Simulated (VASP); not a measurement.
A run of VASP 6.6.1 is set up as follows.

The input POSCAR:

```
La3Re
1.0
    4.7992060000      0.0000000000      0.0000000000
    0.0000000000      4.7992060000      0.0000000000
    0.0000000000      0.0000000000      4.7992060000
La Re
3 1
Direct
    0.0000000000      0.5000000000      0.5000000000
    0.5000000000      0.0000000000      0.5000000000
    0.5000000000      0.5000000000      0.0000000000
    0.0000000000      0.0000000000      0.0000000000
```

Contents of INCAR.step1:

```
SYSTEM = La3Re
  ALGO = Normal
  EDIFF = 1E-5
  ENCUT = 660
  GGA = PE
  GGA_COMPAT = .False.
  ISMEAR = -1
  LASPH = .True.
  LCHARG = .False.
  LMAXMIX = 6
  LREAL = .False.
  LWAVE = .True.
  NBANDS = 28
  NELM = 200
  PREC = Accurate
  SIGMA = 0.0104
```

The input INCAR.step2:

```
SYSTEM = La3Re
  ALGO = Normal
  EDIFF = 1E-6
  ENCUT = 660
  GGA_COMPAT = .False.
  ISIF = 2
  ISMEAR = -1
  ISTART = 1
  LASPH = .True.
  LCHARG = .False.
  LMAXMIX = 6
  LMIXTAU = .True.
  LREAL = .False.
  LWAVE = .False.
  METAGGA = R2SCAN
  NBANDS = 28
  NELM = 200
  PREC = Accurate
  SIGMA = 0.0104
```

Contents of KPOINTS:

```
k-points
0
Gamma
  7 7 7
  0 0 0
```

Potentials or basis: VASP PAW PBE potentials, release 64 (La, Re).

Launch:

```console
$ cat potpaw_PBE.64/La/POTCAR potpaw_PBE.64/Re/POTCAR > POTCAR
$ cp INCAR.step1 INCAR
$ mpirun -np 1 vasp_std > vasp.out
$ cp INCAR.step2 INCAR
$ mpirun -np 1 vasp_std > vasp.out
```

(1) What does it give for the band gap on the k mesh?

(2) Predict the pressure.

Answers

(1) zero (bands 20 and 21 overlap by 1.24 eV).

(2) -1.3 GPa.

Caveat: the PAW data sets were made with another functional, which shifts forces and pressure a little; spin-orbit coupling is left out, which moves the levels of the heavy elements.

Timing: the r2SCAN single point behind this (4 atoms in its input) took 7.5 min (wall time) on one MPI rank of Intel Xeon 8481C. The host was shared with other jobs.
